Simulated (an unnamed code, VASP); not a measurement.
# PtS2: VASP beside the unnamed code

Contents of INCAR:

```
SYSTEM = PtS2
ALGO = Normal
DIPOL = 0.5 0.5 0.382
EDIFF = 1E-6
ENCUT = 400
GGA = PE
GGA_COMPAT = .FALSE.
IDIPOL = 3
ISIF = 2
ISMEAR = 0
LASPH = .TRUE.
LCHARG = .TRUE.
LDIPOL = .TRUE.
LELF = .TRUE.
LREAL = .FALSE.
LVACPOTAV = .TRUE.
LVHAR = .TRUE.
LWAVE = .FALSE.
NBANDS = 18
NELM = 120
NELMDL = -8
PREC = Accurate
SIGMA = 0.04
```

KPOINTS

```
k-points
0
G
  12 12 1
  0 0 0
```

The input POSCAR:

```
PtS2
1.0
    3.5900799202      0.0000000000      0.0000000000
   -1.7950399601      3.1091004125      0.0000000000
    0.0000000000      0.0000000000     22.4600000000
S Pt
2 1
Direct
    0.3333333333      0.6666666667      0.3272405628
    0.6666666667      0.3333333333      0.4359289832
    0.0000000000      0.0000000000      0.3816021874
```

Input for the unnamed code:

```yaml
crystal:
  lattice:
    - [3.5900799202, 0.0, 0.0]
    - [-1.7950399601, 3.1091004125, 0.0]
    - [0.0, 0.0, 22.46]
  atoms:
    - { symbol: S, position: [0.3333333333, 0.6666666667, 0.3272405628] }
    - { symbol: Pt, position: [0.0, 0.0, 0.3816021874] }
    - { symbol: S, position: [0.6666666667, 0.3333333333, 0.4359289832] }
basis:
  ecutwfc: 420
kpoints:
  mp_grid: { grid: [12, 12, 1] }
hamiltonian:
  xc: pbe
  pseudopotentials: { kind: paw, paw: { folder: soft_1 } }
scf:
  occupations: { method: gaussian, width: 0.04 }
  n_extra_bands: 7
  max_iter: 160
output:
  forces: true
  eigenvalues: true
  write_density: true
  write_potential: true
  elf: true
  volumetric_format: npy
efield:
  axis: 3
  dipole_correction: true
```

Alike in both runs: task single point; functional PBE; k mesh 12 × 12 × 1; occupations gaussian, width 0.04 eV; no spin polarisation.

|  | VASP | unnamed code |
| --- | --- | --- |
| version | VASP 6.6.1 | unnamed code |
| potentials or method | VASP PAW PBE potentials, release 64 (S, Pt), cutoff 400 eV | scalar-relativistic, plane waves, PAW |
| valence electrons in the cell | 22 | 30 |

The unnamed code gave:

```
gap on the k mesh at the Fermi level (eV) : 1.74
least direct gap on the mesh (eV)         : 1.88
rms of the force components (eV/Å)        : 0.004
```

Question: Which values does VASP return?

Answer: gap on the k mesh at the Fermi level (eV): 1.75; least direct gap on the mesh (eV): 1.89; rms of the force components (eV/Å): 0.020.

VASP's potentials hold 22 valence electrons a cell and the unnamed code's 30, so a difference there can come from the potentials and not from the codes. The unnamed code's warnings: xc potential rough in thin density.

Spin-orbit coupling is off throughout.

Run times:

- unnamed code: 3.6 s of wall time on 2 threads of an Intel Xeon 6975P-C (Granite Rapids), started by `dft run input.yaml --threads 2 --pin off --max-ram 5120MiB --backend cpu --events-out ev --progress --plain --runs-dir out`.

Each time is that of a single run on a shared host, so it is rough. A time includes anything else that the run computed. The unnamed code was a development build. These times show the scale of the cost.
